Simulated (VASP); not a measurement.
Input of a VASP 6.6.1 run:

INCAR

```
PREC     = Accurate       # precision mode
ENCUT    = 600            # plane-wave cutoff, eV
EDIFF    = 1E-6           # SCF threshold, eV
ISMEAR   = 0              # smearing method
SIGMA    = 0.2            # smearing width, eV
LREAL    = F              # projectors in reciprocal space
LASPH    = T              # aspherical terms in the spheres
NELM     = 120            # most SCF steps
ALGO     = Normal         # electronic algorithm
ISIF     = 2              # what is computed and relaxed
LWAVE    = F              # write WAVECAR
LCHARG   = T              # write CHGCAR
GGA      = PE             # functional
LELF     = T              # ELF
LVHAR    = T            
NBANDS   = 26             # bands
GGA_COMPAT= F
```

Contents of KPOINTS:

```
Automatic mesh
0
Gamma
  7 7 2
```

File POSCAR:

```
HfSi3O2
1.0
    2.9302471373      0.0000000000      0.0000000000
   -1.4651235686      2.5376684602      0.0000000000
    0.0000000000      0.0000000000     13.3936162288
Hf Si O
1 3 2
Direct
    0.0000000000      0.0000000000      0.1166184636
    0.6666666667      0.3333333333      0.9461977024
    0.6666666667      0.3333333333      0.6087999892
    0.0000000000      0.0000000000      0.4454946068
    0.0000000000      0.0000000000      0.6782348403
    0.6666666667      0.3333333333      0.2046553477
```

Potentials or basis: VASP PAW PBE potentials, release 64 (Hf_pv, Si, O).

The run is started by

```bash
$ cat potpaw_PBE.64/Hf_pv/POTCAR potpaw_PBE.64/Si/POTCAR potpaw_PBE.64/O/POTCAR > POTCAR
$ mpirun -np 1 vasp_std > vasp.out
```

**Question.** Predict the pressure.

**Answer.** -0.2 GPa.

**Question.** What does it give for the largest force?

**Answer.** 0.227 eV/Å.

Forces in eV/Å, atoms in the order of the input:
```
Hf   0.000  0.000  0.215
Si   0.000  0.000  0.023
Si   0.000  0.000  0.001
Si   0.000  0.000 -0.029
O    0.000  0.000  0.016
O    0.000  0.000 -0.227
```

Run time: the PBE single point behind this (6 atoms in its input) took 51 s (wall time) on one MPI rank of Intel Xeon 8481C. The host was shared with other jobs, which can slow a run.
